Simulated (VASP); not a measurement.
Here is a VASP 6.6.1 calculation.

Contents of INCAR:

```
SYSTEM = Ni
ALGO = Normal ; EDIFF = 1E-6
ENCUT = 520 ; GGA = PE
ISIF = 2 ; ISMEAR = -1
ISPIN = 2 ; LASPH = .True.
LCHARG = .True. ; LELF = .True.
LMAXMIX = 4 ; LORBIT = 11
LREAL = .False. ; LVHAR = .True.
LWAVE = .False. ; MAGMOM = 0.839 0.839
NBANDS = 21 ; NELM = 150
PREC = Accurate ; SIGMA = 0.05
```

File KPOINTS:

```
k-points
0
Gamma
  17 17 17
  0 0 0
```

POSCAR

```
Ni
1.0
    0.0000000000      2.4437365351      2.4437365351
    2.4437365351      0.0000000000      2.4437365351
    2.4437365351      2.4437365351      0.0000000000
Ni
2
Direct
    0.1250000000      0.1250000000      0.1250000000
    0.8750000000      0.8750000000      0.8750000000
```

Potentials or basis: VASP PAW PBE potentials, release 64 (Ni).

Run with:

```console
$ cat potpaw_PBE.64/Ni/POTCAR > POTCAR
$ mpirun -np 1 vasp_std > vasp.out
```

(1) Estimate the pressure.

(2) Predict the net moment.

(3) Predict the site moments.

Results:

(1) 15.4 GPa.

(2) 1.57 μB per cell.

(3) Ni +0.78 μB.

Caveat: the cell stands under pressure.

Cost: a run of the PBE single point behind this (2 atoms in its input) took 1.8 min on one MPI rank of Intel Xeon 6975P-C (Granite Rapids). The host was shared with other jobs, which can slow a run.
